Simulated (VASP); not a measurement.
Wanted: the native input for a VASP 6.6.1 run.

```yaml
Task: relaxation of cell and atoms
Functional: PBE
Potentials_or_basis: VASP PAW PBE potentials, release 64 (Al, O)
Cutoff: 600 eV
k_mesh: 6 × 6 × 6
Occupations: gaussian, width 0.1 eV
Spin: no spin polarisation
Dipole_correction: no
Further_INCAR_settings: ALGO = Normal; EDIFF = 1e-06; IBRION = 2; EDIFFG = -0.04; NSW = 90; ISIF = 3
```

The structure of AlO2 lies in POSCAR:

```
AlO2
1.0
    2.2762257900      1.3141795700      3.6748121200
   -2.2762257900      1.3141795700      3.6748121200
    0.0000000000     -2.6283591400      3.6748121200
Al O
2 4
Direct
    0.7962158700      0.7962158700      0.7962158700
    0.1973551100      0.1973551100      0.1973551100
    0.4981296400      0.0665282100      0.4981296400
    0.4981296400      0.4981296400      0.0665282100
    0.0665282100      0.4981296400      0.4981296400
    0.9463506800      0.9463506800      0.9463506800
```

The input as run:

INCAR

```
SYSTEM = AlO2
PREC     = Accurate       ! precision mode
ENCUT    = 600            ! plane-wave cutoff, eV
EDIFF    = 1E-6           ! SCF threshold, eV
ISMEAR   = 0              ! smearing method
SIGMA    = 0.1            ! smearing width, eV
LREAL    = .FALSE.        ! projectors in reciprocal space
LASPH    = .TRUE.         ! aspherical terms in the spheres
NELM     = 80             ! most SCF steps
ALGO     = Normal         ! electronic algorithm
ISIF     = 3              ! what is computed and relaxed
LWAVE    = .FALSE.        ! write WAVECAR
LCHARG   = .FALSE.        ! write CHGCAR
GGA      = PE             ! functional
IBRION   = 2              ! ionic algorithm
NSW      = 90             ! ionic steps
EDIFFG   = -0.04          ! ionic threshold
```

KPOINTS

```
regular mesh
0
G
  6 6 6
  0 0 0
```

Potentials or basis: VASP PAW PBE potentials, release 64 (Al, O).

Command:

```console
$ cat potpaw_PBE.64/Al/POTCAR potpaw_PBE.64/O/POTCAR > POTCAR
$ mpirun -np 1 vasp_std > vasp.out
```

Results of the run:

- Relaxed volume: 11.12 Å³/atom
- Relaxed cell: a = 4.057 Å, b = 4.057 Å, c = 4.057 Å, α = 88.55°, β = 88.55°, γ = 88.55°
- Space group after relaxing (to 0.05 Å): R-3m (No. 166)
- Energy gained by relaxing: 1575.4 meV/atom
- Ionic steps: 25
- Pressure after relaxing: 0.0 GPa
- Largest force after relaxing: 0.038 eV/Å
- Band gap on the k mesh: zero (band 15 reaches 2.47 eV, above the bottom of band 16 at 1.97 eV)

Run time: 15 min on 1 thread of Intel(R) Xeon(R) Platinum 8488C (Sapphire Rapids), on a shared host, peak memory 0.23 GiB.
